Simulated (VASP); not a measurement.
# LiNbO3: single point with PBE

Crystal: LiNbO3.

```xyz
10
Lattice="2.6341 1.5208 4.8968 -2.6341 1.5208 4.8968 0.0000 -3.0416 4.8968" Properties=species:S:1:pos:R:3 pbc="T T T"
Li    0.0000    0.0000    4.1367
Li    0.0000    0.0000   11.4820
Nb    0.0000    0.0000    0.0072
Nb    0.0000    0.0000    7.3524
O    -0.6521   -1.4808    5.8252
O     1.6085    0.1757    5.8252
O    -0.9564    1.3052    5.8252
O    -1.6777   -0.2156    8.2736
O     0.6521    1.5608    8.2736
O     1.0256   -1.3451    8.2736
```

```
Program                : VASP 6.6.1
Task                   : single point
Functional             : PBE
Potentials or basis    : VASP PAW PBE potentials, release 64 (Li_sv, Nb_sv, O)
Cutoff                 : 520 eV
k mesh                 : 6 × 6 × 6
Occupations            : gaussian, width 0.05 eV
Spin                   : no spin polarisation
Dipole correction      : no
Further INCAR settings : ALGO = Normal; EDIFF = 1e-06; NBANDS = 45
```

* Largest force: 0.858 eV/Å
* Band gap on the k mesh: 3.21 eV (least direct gap 3.22 eV)

Forces on the atoms (eV/Å):
```
Li   0.000  0.000  0.026
Li   0.000  0.000  0.026
Nb   0.000  0.000  0.787
Nb   0.000  0.000  0.787
O    0.489 -0.651 -0.271
O    0.319  0.749 -0.271
O   -0.808 -0.098 -0.271
O    0.808 -0.098 -0.271
O   -0.489 -0.651 -0.271
O   -0.319  0.749 -0.271
```

Levels at points of the mesh, in eV from the valence-band top:
| k point | band 30 | band 31 | band 32 | band 33 | band 34 | band 35 | band 36 | band 37 | band 38 | band 39 |
| --- | --- | --- | --- | --- | --- | --- | --- | --- | --- | --- |
| (0.00, 0.00, 0.00) | -0.68 | -0.68 | -0.57 | 0.00 | 0.00 | 3.22 | 3.22 | 3.73 | 4.55 | 4.55 |
| (0.50, 0.00, 0.00) | -0.48 | -0.34 | -0.34 | -0.24 | -0.24 | 3.44 | 3.44 | 4.19 | 4.19 | 4.35 |
| (0.50, 0.50, 0.00) | -1.04 | -0.74 | -0.67 | -0.51 | -0.19 | 3.31 | 3.69 | 4.04 | 4.14 | 4.62 |
| (0.50, 0.50, 0.50) | -0.64 | -0.28 | -0.28 | -0.28 | -0.28 | 4.15 | 4.15 | 4.27 | 4.27 | 4.27 |

Run time: 3.3 min on 1 thread of AMD EPYC 9R45 96-Core Processor (Zen 5), on a shared host, peak memory 0.35 GiB.

 As with any semilocal functional, this PBE gap is likely too small.
